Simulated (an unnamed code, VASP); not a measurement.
**One calculation of Ti5AlN6, two programs**

File INCAR:

```
PREC     = Accurate       # precision mode
ENCUT    = 520            # plane-wave cutoff, eV
EDIFF    = 1E-6           # SCF threshold, eV
ISMEAR   = 0              # smearing method
SIGMA    = 0.1            # smearing width, eV
LREAL    = False          # projectors in reciprocal space
LASPH    = True           # aspherical terms in the spheres
NELM     = 150            # most SCF steps
ALGO     = Normal         # electronic algorithm
ISIF     = 2              # what is computed and relaxed
LWAVE    = False          # write WAVECAR
LCHARG   = True           # write CHGCAR
ISPIN    = 2              # spin polarisation
MAGMOM   = 1 1 1 1 1 0 0 0 0 0 0 0 # initial moments
LORBIT   = 11             # projections on sites
LMAXMIX  = 4              # l up to which the mixer works
GGA      = PE             # functional
LELF     = True           # ELF
LVHAR    = True         
NBANDS   = 62             # bands
```

KPOINTS

```
Automatic mesh
0
Gamma
  6 6 2
```

The input POSCAR:

```
Ti5AlN6
1.0
    2.9803468000      0.0000000000      0.0000000000
   -1.4901734000      2.5810561000      0.0000000000
    0.0000000000      0.0000000000     14.6935812000
Ti Al N
5 1 6
Direct
    0.0000000000      0.0000000000      0.0000000000
    0.6666667000      0.3333333000      0.1687660000
    0.3333333000      0.6666667000      0.3321800000
    0.6666667000      0.3333333000      0.6678200000
    0.3333333000      0.6666667000      0.8312340000
    0.0000000000      0.0000000000      0.5000000000
    0.3333333000      0.6666667000      0.0836950000
    0.0000000000      0.0000000000      0.2518640000
    0.6666667000      0.3333333000      0.4226770000
    0.3333333000      0.6666667000      0.5773230000
    0.0000000000      0.0000000000      0.7481360000
    0.6666667000      0.3333333000      0.9163050000
```

Input for the unnamed code:

```yaml
crystal:
  lattice:
    - [2.9803468, 0.0, 0.0]
    - [-1.4901734, 2.5810561, 0.0]
    - [0.0, 0.0, 14.6935812]
  atoms:
    - { symbol: Ti, position: [0.0, 0.0, 0.0], spin: 1.0 }
    - { symbol: Ti, position: [0.6666667, 0.3333333, 0.168766], spin: 1.0 }
    - { symbol: Ti, position: [0.3333333, 0.6666667, 0.33218], spin: 1.0 }
    - { symbol: Ti, position: [0.6666667, 0.3333333, 0.66782], spin: 1.0 }
    - { symbol: Ti, position: [0.3333333, 0.6666667, 0.831234], spin: 1.0 }
    - { symbol: Al, position: [0.0, 0.0, 0.5] }
    - { symbol: "N", position: [0.3333333, 0.6666667, 0.083695] }
    - { symbol: "N", position: [0.0, 0.0, 0.251864] }
    - { symbol: "N", position: [0.6666667, 0.3333333, 0.422677] }
    - { symbol: "N", position: [0.3333333, 0.6666667, 0.577323] }
    - { symbol: "N", position: [0.0, 0.0, 0.748136] }
    - { symbol: "N", position: [0.6666667, 0.3333333, 0.916305] }
basis:
  ecutwfc: 420
kpoints:
  mp_grid: { grid: [6, 6, 2] }
hamiltonian:
  xc: pbe
scf:
  occupations: { method: gaussian, width: 0.1 }
  lower_state_search: "off"
output:
  forces: true
  stress: true
  eigenvalues: true
  populations: true
magnetization:
  spin_polarized: true
```

Alike in both runs: task single point; functional PBE; k mesh 6 × 6 × 2; occupations gaussian, width 0.1 eV; collinear spin.

|  | VASP | unnamed code |
| --- | --- | --- |
| version | VASP 6.6.1 | unnamed code |
| potentials or method | VASP PAW PBE potentials, release 64 (Ti_sv, Al, N) | scalar-relativistic, plane waves, PAW |
| plane-wave cutoff (eV) | 520 | 420 |
| valence electrons in the cell | 93 | 93 |

```tsv
	VASP	unnamed code	unnamed code less VASP
gap on the k mesh at the Fermi level (eV)	none	none	-
pressure (GPa)	0.2	-0.2	-0.37
traceless stress, the component that is largest in VASP (GPa)	0.13	0.13	-0.002
rms of the force components (eV/Å)	0.059	0.061	+0.0023
net moment per atom (μB)	0.00	0.00	0.000
```

Atom by atom the forces differ by 0.007 eV/Å (rms over components). A gap of «none» marks a metal or a gap that the smearing closes. The functional is the same, so the differences come from potentials, cutoffs and numerics. The unnamed code's warnings: seeded moment not kept.

The k mesh is coarse, so the values compare programs but aren't converged.

Time and hardware:

|  | unnamed code | VASP |
| --- | --- | --- |
| wall time | 4 s | not given |
| run on | 4 threads | 1 core |
| processor | Intel Xeon 6975P-C (Granite Rapids) | Intel Xeon Platinum 8488C (Sapphire Rapids) |
| launch command | `dft run input.yaml --threads 4 --pin off --max-ram 8192MiB --backend cpu --events-out ev --progress --plain --runs-dir out` | `mpirun -np 1 vasp_std > vasp.out` |

Each run was timed once on a host shared with other jobs, which can slow it. A time includes anything else that the run computed. The unnamed code was a development build. These times show the scale of the cost.
